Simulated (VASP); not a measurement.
## MgCd3Te4: single point with PBE

The system is MgCd3Te4.

```
Mg Cd Te
1.0
     4.66679    0.00000    0.00000
     0.00000    4.66679    0.00000
     0.00000    0.00000   13.14457
Mg Cd Te
1 3 4
Direct
  0.00000 0.00000 0.50000
  0.00000 0.00000 0.00000
  0.50000 0.50000 0.25248
  0.50000 0.50000 0.74752
  0.50000 0.00000 0.37928
  0.00000 0.50000 0.62072
  0.50000 0.00000 0.87378
  0.00000 0.50000 0.12622
```

* Program: VASP 6.6.1
* Task: single point
* Functional: PBE
* Potentials or basis: VASP PAW PBE potentials, release 64 (Mg, Cd, Te)
* Cutoff: 600 eV
* k mesh: 6 × 6 × 2
* Occupations: gaussian, width 0.01 eV
* Spin: no spin polarisation
* Dipole correction: no
* Further INCAR settings: ALGO = Normal; EDIFF = 1e-06; NBANDS = 41

| Item | Value |
| --- | --- |
| Pressure | 0.1 GPa |
| Largest force | 0.016 eV/Å |
| Band gap on the k mesh | 0.96 eV |

Forces in eV/Å, atoms in the order of the input:
```
Mg   0.000  0.000  0.000
Cd   0.000  0.000  0.000
Cd   0.000  0.000  0.000
Cd   0.000  0.000  0.000
Te   0.000  0.000  0.016
Te   0.000  0.000 -0.016
Te   0.000  0.000  0.000
Te   0.000  0.000  0.000
```

Levels at points of the mesh, in eV from the valence-band top:
| k point | band 27 | band 28 | band 29 | band 30 | band 31 | band 32 | band 33 | band 34 | band 35 | band 36 |
| --- | --- | --- | --- | --- | --- | --- | --- | --- | --- | --- |
| (0.00, 0.00, 0.00) | -0.83 | -0.83 | -0.03 | 0.00 | 0.00 | 0.96 | 2.73 | 2.80 | 2.98 | 3.35 |
| (0.50, 0.00, 0.00) | -0.66 | -0.63 | -0.59 | -0.57 | -0.57 | 1.85 | 2.20 | 3.16 | 3.56 | 5.12 |
| (0.50, 0.50, 0.00) | -1.83 | -1.56 | -1.54 | -1.54 | -1.53 | 2.57 | 2.75 | 2.75 | 3.05 | 4.18 |
| (0.00, 0.00, 0.50) | -0.91 | -0.42 | -0.42 | -0.20 | -0.20 | 1.92 | 2.23 | 2.77 | 3.01 | 3.14 |
| (0.50, 0.00, 0.50) | -1.13 | -0.87 | -0.63 | -0.58 | -0.57 | 2.49 | 2.52 | 2.56 | 3.29 | 4.85 |
| (0.50, 0.50, 0.50) | -1.75 | -1.71 | -1.71 | -1.68 | -1.68 | 3.09 | 3.31 | 3.31 | 3.35 | 3.38 |

Wall time 8 min on 1 thread of Oxide Virtual Turin-like Processor, with other jobs on the host, peak memory 0.53 GiB.

Caveat: spin-orbit coupling is left out, which moves the levels of the heavy elements.
